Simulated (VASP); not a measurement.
# SnTe (Fm-3m) in VASP: notebook

The runs below take SnTe through single point, with PBE.

All numbers are computed with VASP 6.6.1; they aren't measurements. Logs are shortened: lines on timing, memory, paths and dates and some standing lists are left out, and cuts for length are marked.

## Step 1: The cell of the first run

Symmetry: Fm-3m, No. 225, cubic system. The conventional cell has a = 6.252 Å, b = 6.252 Å, c = 6.252 Å, α = 90.00°, β = 90.00°, γ = 90.00°. Within 4.1 Å of Sn (site symmetry m-3m) lie 6 Te at 3.13 Å. Within 4.1 Å of Te (site symmetry m-3m) lie 6 Sn at 3.13 Å.

## Step 2: Single point, PBE

The input, INCAR:

```
ALGO = Normal
EDIFF = 1E-7
ENCUT = 520
GGA = PE
ISIF = 2
ISMEAR = 0
LASPH = T
LCHARG = T
LELF = T
LREAL = F
LVHAR = T
LWAVE = F
NBANDS = 17
NELM = 100
PREC = Accurate
SIGMA = 0.03
```

The input, KPOINTS:

```
k-points
0
Gamma
  10 10 10
```

The input, POSCAR:

```
SnTe
1.0
    0.0000000000      3.1260158730      3.1260158730
    3.1260158730      0.0000000000      3.1260158730
    3.1260158730      3.1260158730      0.0000000000
Sn Te
1 1
Direct
    0.0000000000      0.0000000000      0.0000000000
    0.5000000000      0.5000000000      0.5000000000
```

Potentials or basis: VASP PAW PBE potentials, release 64 (Sn_d, Te).

Started as:

```
$ cat potpaw_PBE.64/Sn_d/POTCAR potpaw_PBE.64/Te/POTCAR > POTCAR
$ mpirun -np 1 vasp_std > vasp.out
```

OUTCAR:

```text
EDIFF = 1E-7
   ENCUT = 520
   GGA = PE
   ISIF = 2
   ISMEAR = 0
   LASPH = T
   LREAL = F
   NELM = 100
   PREC = Accurate

 ion  position               nearest neighbor table
   1  0.000  0.000  0.000-   2 3.13   2 3.13   2 3.13   2 3.13   2 3.13   2 3.13
   2  0.500  0.500  0.500-   1 3.13   1 3.13   1 3.13   1 3.13   1 3.13   1 3.13

  LATTYP: Found a face centered cubic cell.
 ALAT       =     6.2520317460

  Lattice vectors:

 A1 = (   0.0000000000,   3.1260158730,   3.1260158730)
 A2 = (   3.1260158730,   0.0000000000,   3.1260158730)
 A3 = (   3.1260158730,   3.1260158730,   0.0000000000)

Analysis of symmetry for initial positions (statically):
=====================================================================
 Subroutine PRICEL returns:
 Original cell was already a primitive cell.

 Routine SETGRP: Setting up the symmetry group for a
 face centered cubic supercell.

 Subroutine GETGRP returns: Found 48 space group operations
 (whereof 48 operations were pure point group operations)
 out of a pool of 48 trial point group operations.

The static configuration has the point symmetry O_h .

Analysis of symmetry for dynamics (positions and initial velocities):
=====================================================================
 Subroutine PRICEL returns:
 Original cell was already a primitive cell.

 Routine SETGRP: Setting up the symmetry group for a
 face centered cubic supercell.

 Subroutine GETGRP returns: Found 48 space group operations
 (whereof 48 operations were pure point group operations)
 out of a pool of 48 trial point group operations.

The dynamic configuration has the point symmetry O_h .

 Subroutine INISYM returns: Found 48 space group operations
 (whereof 48 operations are pure point group operations),
 and found     1 'primitive' translations

----------------------------------------------------------------------------------------

                                     Primitive cell

  volume of cell :      61.0947

  direct lattice vectors                    reciprocal lattice vectors
     0.000000000  3.126015873  3.126015873    -0.159948004  0.159948004  0.159948004
     3.126015873  0.000000000  3.126015873     0.159948004 -0.159948004  0.159948004
     3.126015873  3.126015873  0.000000000     0.159948004  0.159948004 -0.159948004

  length of vectors
     4.420854044  4.420854044  4.420854044     0.277038070  0.277038070  0.277038070

  position of ions in fractional coordinates (direct lattice)
     0.000000000  0.000000000  0.000000000
     0.500000000  0.500000000  0.500000000

  ion indices of the primitive-cell ions
   primitive index   ion index
                 1           1
                 2           2

----------------------------------------------------------------------------------------

 KPOINTS: k-points

Automatic generation of k-mesh.
 Grid dimensions read from file:
 generate k-points for:   10   10   10

 Generating k-lattice:

  Cartesian coordinates                     Fractional coordinates (reciprocal lattice)
    -0.015994800  0.015994800  0.015994800     0.100000000  0.000000000  0.000000000
     0.015994800 -0.015994800  0.015994800     0.000000000  0.100000000  0.000000000
     0.015994800  0.015994800 -0.015994800     0.000000000  0.000000000  0.100000000

  Length of vectors
     0.027703807  0.027703807  0.027703807

  Shift w.r.t. Gamma in fractional coordinates (k-lattice)
     0.000000000  0.000000000  0.000000000

 Subroutine IBZKPT returns following result:
 ===========================================

 Found     47 irreducible k-points:

 Following reciprocal coordinates:
            Coordinates               Weight
  0.000000  0.000000  0.000000      1.000000
  0.100000  0.000000  0.000000      8.000000
  0.200000  0.000000  0.000000      8.000000
  0.300000  0.000000  0.000000      8.000000
  0.400000  0.000000  0.000000      8.000000
  0.500000  0.000000  0.000000      4.000000
[... 16 lines left out ...]
  0.300000  0.300000  0.000000      6.000000
  0.400000  0.300000  0.000000     24.000000
 [... further k-points ...]
   k-points           NKPTS =     47   k-points in BZ     NKDIM =     47   number of bands    NBANDS=     17
   number of dos      NEDOS =    301   number of ions     NIONS =      2
   total plane-waves  NPLWV =  46656
   dimension x,y,z NGX =    36 NGY =   36 NGZ =   36
   dimension x,y,z NGXF=    72 NGYF=   72 NGZF=   72
   ions per type =               1   1
   NGX,Y,Z   is equivalent  to a cutoff of  13.54, 13.54, 13.54 a.u.
   NGXF,Y,Z  is equivalent  to a cutoff of  27.08, 27.08, 27.08 a.u.
 SYSTEM =  unknown system
   PREC   = accura    normal or accurate (medium, high low for compatibility)
   ISTART =      0    job   : 0-new  1-cont  2-samecut
   ICHARG =      2    charge: 1-file 2-atom 10-const
   ISPIN  =      1    spin polarized calculation?
   LNONCOLLINEAR =      F non collinear calculations
   LSORBIT =      F    spin-orbit coupling
   LASPH  =      T    aspherical Exc in radial PAW
   ENCUT  =  520.0 eV  38.22 Ry    6.18 a.u.   8.22  8.22  8.22*2*pi/ulx,y,z
   NELM   =    100;   NELMIN=  2; NELMDL= -5     # of ELM steps
   EDIFF  = 0.1E-06   stopping-criterion for ELM
   LREAL  =      F    real-space projection
   EDIFFG = 0.1E-05   stopping-criterion for IOM
   NSW    =      0    number of steps for IOM
   IBRION =     -1    ionic relax: 0-MD 1-quasi-New 2-CG
   NFREE  =      0    steps in history (QN), initial steepest desc. (CG)
   ISIF   =      2    stress and relaxation
   ISYM   =      2    0-nonsym 1-usesym 2-fastsym
   POTIM  = 0.5000    time-step for ionic-motion
   TEBEG  =    0.0;   TEEND  =   0.0 temperature during run
   PSTRESS=    0.0 pullay stress
   NELECT =      20.0000    total number of electrons
   NUPDOWN=      -1.0000    fix difference up-down
   EMIN   =  10.00;   EMAX   =-10.00  energy-range for DOS
   EFERMI =   0.00;   METHOD = LEGACY
   ISMEAR =     0;   SIGMA  =   0.03  broadening in eV -4-tet -1-fermi 0-gaus
   EFERMI_NEDOS =   21; number of points for ismear=-14 and -15
   IALGO  =     38    algorithm
   IMIX   =      4    mixing-type and parameters
     AMIX     =   0.40;   BMIX     =  1.00
     AMIX_MAG =   1.60;   BMIX_MAG =  1.00
  volume/ion in A,a.u.               =      30.55       206.14
  Fermi-wavevector in a.u.,A,eV,Ry     =   1.128280  2.132141 17.320439  1.273016
  Thomas-Fermi vector in A             =   2.264970
   LORBIT       =      0    0 simple, 1 ext, 2 COOP (PROOUT), +10 PAW based schemes
   GGA     = PE    functional components
   LHFCALC =     F    Hartree Fock is set to
   AEXX    =    0.0000 exact exchange contribution
   IVDW    =     0    specifies the selected vdW correction
   LEPSILON=     F    determine dielectric tensor
   LRPA    =     F    only Hartree local field effects (RPA)
 non-spin polarized calculation
 Gauss-broadening in eV      SIGMA  =   0.03
  energy-cutoff  :      520.00
  volume of cell :       61.09
 maximum number of plane-waves:      1676
 NGX is ok and might be reduce to    36

 number of electron      19.9999997 magnetization

 Free energy of the ion-electron system (eV)
  ---------------------------------------------------
  ext. energy  EPLUGINS =         0.00000000
  ---------------------------------------------------
  free energy    TOTEN  =        -7.51585573 eV

  energy without entropy =       -7.51585568  energy(sigma->0) =       -7.51585571

 E-fermi :   7.3406     XC(G=0):  -9.6013

 val. band max:        7.2565440790   @ k =   0.5000   0.0000   0.0000
 cond. band min:       7.4247001961   @ k =   0.5000   0.0000   0.0000
 fundamental gap:      0.1681561171
 Fermi energy:         7.3406229050

 k-point     1 :       0.0000    0.0000    0.0000
  band No.  band energies     occupation
      1     -14.6553      2.00000
      2     -14.6553      2.00000
      3     -14.6481      2.00000
      4     -14.6481      2.00000
      5     -14.6481      2.00000
      6      -5.7243      2.00000
[... 9 lines left out ...]
     16      11.9652      0.00000
     17      14.0180      0.00000

 k-point     2 :       0.1000    0.0000    0.0000
  band No.  band energies     occupation
      1     -14.6557      2.00000
      2     -14.6557      2.00000
      3     -14.6479      2.00000
      4     -14.6475      2.00000
      5     -14.6475      2.00000
      6      -5.6366      2.00000
[... 9 lines left out ...]
     16      12.1797      0.00000
     17      14.7712      0.00000

 k-point     3 :       0.2000    0.0000    0.0000
  band No.  band energies     occupation
      1     -14.6571      2.00000
      2     -14.6571      2.00000
      3     -14.6475      2.00000
      4     -14.6457      2.00000
      5     -14.6457      2.00000
      6      -5.3825      2.00000
[... 9 lines left out ...]
     16      12.7725      0.00000
     17      16.2690      0.00000

 k-point     4 :       0.3000    0.0000    0.0000
  band No.  band energies     occupation
      1     -14.6590      2.00000
      2     -14.6590      2.00000
      3     -14.6470      2.00000
      4     -14.6432      2.00000
      5     -14.6432      2.00000
      6      -4.9981      2.00000
[... 9 lines left out ...]
     16      13.7046      0.00000
     17      18.0951      0.00000
[... 343 lines left out ...]
      1     -14.6597      2.00000
      2     -14.6589      2.00000
      3     -14.6463      2.00000
      4     -14.6438      2.00000
      5     -14.6423      2.00000
      6      -4.8732      2.00000
[... 9 lines left out ...]
     16      15.4107      0.00000
     17      15.8118      0.00000

 k-point    23 :       0.3000    0.3000    0.0000
  band No.  band energies     occupation
      1     -14.6676      2.00000
      2     -14.6518      2.00000
      3     -14.6509      2.00000
      4     -14.6404      2.00000
      5     -14.6404      2.00000
      6      -4.7763      2.00000
[... 9 lines left out ...]
     16      15.8535      0.00000
     17      15.8535      0.00000

 k-point    24 :       0.4000    0.3000    0.0000
  band No.  band energies     occupation
      1     -14.6698      2.00000
      2     -14.6520      2.00000
      3     -14.6508      2.00000
      4     -14.6390      2.00000
      5     -14.6386      2.00000
      6      -4.4777      2.00000
[... 9 lines left out ...]
     16      16.5733      0.00000
     17      16.9635      0.00000

 [... further k-points ...]
[... 5 lines left out ...]
  --------------------------------------------------------------------------------------
  -------------------------------------------------------------------------------------
  Total        1.3451316      1.3451316      1.3451316      0.0000000      0.0000000     -0.0000000
  in kB       35.2753889     35.2753889     35.2753889      0.0000000      0.0000000     -0.0000000
  external PRESSURE =      35.2753889 kB  Pullay stress =       0.0000000 kB

 VOLUME and BASIS-vectors are now :
 -----------------------------------------------------------------------------
  energy-cutoff  :      520.00
  volume of cell :       61.09
      direct lattice vectors                 reciprocal lattice vectors
     0.000000000  3.126015873  3.126015873    -0.159948004  0.159948004  0.159948004
     3.126015873  0.000000000  3.126015873     0.159948004 -0.159948004  0.159948004
     3.126015873  3.126015873  0.000000000     0.159948004  0.159948004 -0.159948004

 POSITION                                       TOTAL-FORCE (eV/Angst)
 -----------------------------------------------------------------------------------
      0.00000      0.00000      0.00000         0.000000      0.000000      0.000000
      3.12602      3.12602      3.12602         0.000000     -0.000000     -0.000000
 -----------------------------------------------------------------------------------
    total drift:                               -0.000000      0.000000      0.000000

  FREE ENERGIE OF THE ION-ELECTRON SYSTEM (eV)
  ---------------------------------------------------
  free  energy   TOTEN  =        -7.5158557337 eV

  energy  without entropy=       -7.5158556811  energy(sigma->0) =       -7.51585571
```

It took 27 s on 1 thread of Intel Xeon 6975P-C (Granite Rapids), shared host; peak memory 0.22 GiB.

What came out:

* Free energy: -7.5159 eV
* Pressure: 3.5 GPa
* Band gap on the k mesh: 0.17 eV

Levels at points of the mesh, in eV from the valence-band top:
| k point | band 6 | band 7 | band 8 | band 9 | band 10 | band 11 | band 12 | band 13 | band 14 | band 15 |
| --- | --- | --- | --- | --- | --- | --- | --- | --- | --- | --- |
| (0.00, 0.00, 0.00) | -12.98 | -4.58 | -2.21 | -2.21 | -2.21 | 3.40 | 3.40 | 3.40 | 4.71 | 4.71 |
| (0.50, 0.00, 0.00) | -11.64 | -8.47 | -1.86 | -1.86 | 0.00 | 0.17 | 0.33 | 0.33 | 7.85 | 8.86 |
| (0.50, 0.50, 0.00) | -11.31 | -6.49 | -5.75 | -3.86 | -3.86 | 2.08 | 5.05 | 5.05 | 6.58 | 9.06 |

Caveat: the cell stands under pressure; semilocal functionals underestimate gaps, and a narrow one can read as zero; spin-orbit coupling is left out, which moves the levels of the heavy elements.

## Step 3: Single point, PBE

This run uses another cell than the first one, of 31.33 Å³/atom.

The input, INCAR:

```
SYSTEM = SnTe
  PREC = Accurate
  ENCUT = 520
  EDIFF = 1E-6
  ISMEAR = 0
  SIGMA = 0.03
  LREAL = .False.
  LASPH = .True.
  NELM = 100
  ALGO = Normal
  ISIF = 2
  LWAVE = .False.
  LCHARG = .False.
  GGA = PE
  NBANDS = 17
```

The input, KPOINTS:

```
regular mesh
0
Gamma
  10 10 10
  0 0 0
```

The input, POSCAR:

```
SnTe
1.0
    0.0000000000      3.1526270851      3.1526270851
    3.1526270851      0.0000000000      3.1526270851
    3.1526270851      3.1526270851      0.0000000000
Sn Te
1 1
Direct
    0.0000000000      0.0000000000      0.0000000000
    0.5000000000      0.5000000000      0.5000000000
```

Potentials or basis: VASP PAW PBE potentials, release 64 (Sn_d, Te).

Started as:

```
$ cat potpaw_PBE.64/Sn_d/POTCAR potpaw_PBE.64/Te/POTCAR > POTCAR
$ mpirun -np 1 vasp_std > vasp.out
```

Wall time 21 s (1 thread of Intel Xeon 6975P-C (Granite Rapids), shared host); peak memory 0.22 GiB.

It converged, with:

| Item | Value |
| --- | --- |
| Free energy | -7.5440 eV |
| Pressure | 2.1 GPa |
| Band gap on the k mesh | 0.09 eV |

Levels at points of the mesh, in eV from the valence-band top:
```
           k point  band 7  band 8  band 9  band 10  band 11  band 12  band 13  band 14
(0.00, 0.00, 0.00)   -4.70   -2.15   -2.15    -2.15     3.33     3.33     3.33     4.74
(0.50, 0.00, 0.00)   -8.34   -1.82   -1.82     0.00     0.09     0.36     0.36     7.77
(0.50, 0.50, 0.00)   -6.48   -5.58   -3.75    -3.75     2.17     4.91     4.91     6.37
```

Caveat: semilocal functionals underestimate gaps, and a narrow one can read as zero; spin-orbit coupling is left out, which moves the levels of the heavy elements.

[end of part 1 of 2]
